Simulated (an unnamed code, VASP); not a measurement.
**Sr: VASP beside the unnamed code**

```
Sr
1.0
     4.18070    0.00000    0.00000
    -2.09035    3.62059    0.00000
     0.00000    0.00000    7.26150
Sr
2
Direct
  0.33333 0.66667 0.25000
  0.66667 0.33333 0.75000
```

Change from the starting cell: strain -0.030 along x and y, +0.030 along z, atoms carried along.

Alike in both runs: task single point; functional r2SCAN; k mesh 12 × 12 × 8; occupations gaussian, width 0.15 eV; no spin polarisation.

```csv
,VASP,unnamed code
version,VASP 6.6.1,unnamed code
potentials or method,"VASP PAW PBE potentials, release 64 (Sr_sv)","scalar-relativistic, plane waves, PAW"
plane-wave cutoff (eV),520,500
valence electrons in the cell,20,20
```

|  | VASP | unnamed code | unnamed code less VASP |
| --- | --- | --- | --- |
| gap on the k mesh at the Fermi level (eV) | none | none | - |
| pressure (GPa) | 0.5 | 0.5 | -0.02 |
| traceless stress, the component that is largest in VASP (GPa) | -0.91 | -0.91 | +0.001 |

VASP's potentials were made for PBE, not for r2SCAN. A gap of «none» marks a metal or a gap that the smearing closes.

How long it took:

- unnamed code: 18 s of wall time on 1 thread of an Arm Neoverse V2, started by `dft run input.yaml --threads 1 --pin off --max-ram 2560MiB --backend cpu --events-out ev --progress --plain --runs-dir out`.

Each run was timed once on a host shared with other jobs, which can slow it. A run may also have computed things that aren't shown. The unnamed code was a development build.
